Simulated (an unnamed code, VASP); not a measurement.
**Two plane-wave programs on Ge3Pt**

```
Ge Pt
1.0
     4.14635    0.00000    0.00000
     0.00000    4.14635    0.00000
     0.00000    0.00000    4.14635
Ge Pt
3 1
Direct
  0.00000 0.50000 0.50000
  0.50000 0.00000 0.50000
  0.50000 0.50000 0.00000
  0.00000 0.00000 0.00000
```

Alike in both runs: functional PBE; k mesh 4 × 4 × 4; occupations gaussian, width 0.1 eV; no spin polarisation.

The unnamed code relaxed the structure, and its values are those at the end. VASP's run is a single point on that final structure, the one shown.

```csv
,VASP,unnamed code
version,VASP 6.6.1,unnamed code
potentials or method,"VASP PAW PBE potentials, release 64 (Ge_d, Pt)","scalar-relativistic, plane waves, PAW"
plane-wave cutoff (eV),520,420
valence electrons in the cell,52,60
```

```tsv
	VASP	unnamed code	unnamed code less VASP
gap on the k mesh at the Fermi level (eV)	none	none	-
pressure (GPa)	0.1	0.1	+0.02
```

A gap of «none» marks a metal or a gap that the smearing closes. VASP's potentials hold 52 valence electrons a cell and the unnamed code's 60, so a difference there can come from the potentials and not from the codes.

The k mesh is coarse, so the values compare programs but aren't converged. Neither program's run includes spin-orbit coupling.

Cost of the runs:

|  | unnamed code | VASP |
| --- | --- | --- |
| wall time | 8.5 s | not given |
| run on | 1 thread | 1 core |
| processor | Intel Xeon Platinum 8375C (Ice Lake) | AMD EPYC 7R13 (Zen 3) |
| launch command | `dft run input.yaml --threads 1 --pin off --max-ram 2560MiB --backend cpu --events-out ev --progress --plain --runs-dir out` | `mpirun -np 1 vasp_std > vasp.out` |

Each time is that of a single run on a shared host, so it is rough. The unnamed code's time covers its whole relaxation, of 5 steps. The unnamed code was a development build. These times show the scale of the cost.
